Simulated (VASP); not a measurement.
## AgCl: vibrations by perturbation theory with PBEsol

AgCl:

```
CELL_PARAMETERS angstrom
3.33160 0.00000 0.00000
0.00000 3.33160 0.00000
0.00000 0.00000 3.33160
ATOMIC_POSITIONS crystal
Ag 0.00000 0.00000 0.00000
Cl 0.50000 0.50000 0.50000
```

* Program: VASP 6.6.1
* Task: vibrations by perturbation theory
* Functional: PBEsol
* Potentials or basis: VASP PAW PBE potentials, release 64 (Ag, Cl)
* Cutoff: 520 eV
* k mesh: 6 × 6 × 6
* Occupations: gaussian, width 0.01 eV
* Spin: no spin polarisation
* Dipole correction: no
* Further INCAR settings: ALGO = Normal; EDIFF = 1e-08; IBRION = 8; NSW = 1

| Quantity | Value |
| --- | --- |
| Electronic dielectric tensor (diagonal) | 6.62 |
| Born charges (mean of the diagonal) | Ag +1.59; Cl -1.59 e |
| Highest phonon frequency at Γ, LO-TO splitting left out | 75 cm⁻¹ |

Phonon frequencies in cm⁻¹ (negative: imaginary):
| q point | frequencies |
| --- | --- |
| (0.000, 0.000, 0.000) | 0 0 0 75 75 75 |

Electronic dielectric tensor:
```
6.62 0.00 0.00
0.00 6.62 0.00
0.00 0.00 6.62
```

Born effective charge tensors (e):
atom 1, Ag
```
1.59 0.00 0.00
0.00 1.59 0.00
0.00 0.00 1.59
```
atom 2, Cl
```
-1.59  0.00  0.00
 0.00 -1.59  0.00
 0.00  0.00 -1.59
```

Wall time 2.2 min on 1 thread of AMD EPYC 9755 128-Core Processor, with other jobs on the host, peak memory 0.17 GiB.

Caveat: the structure was generated, so it needn't be the stable form of AgCl.
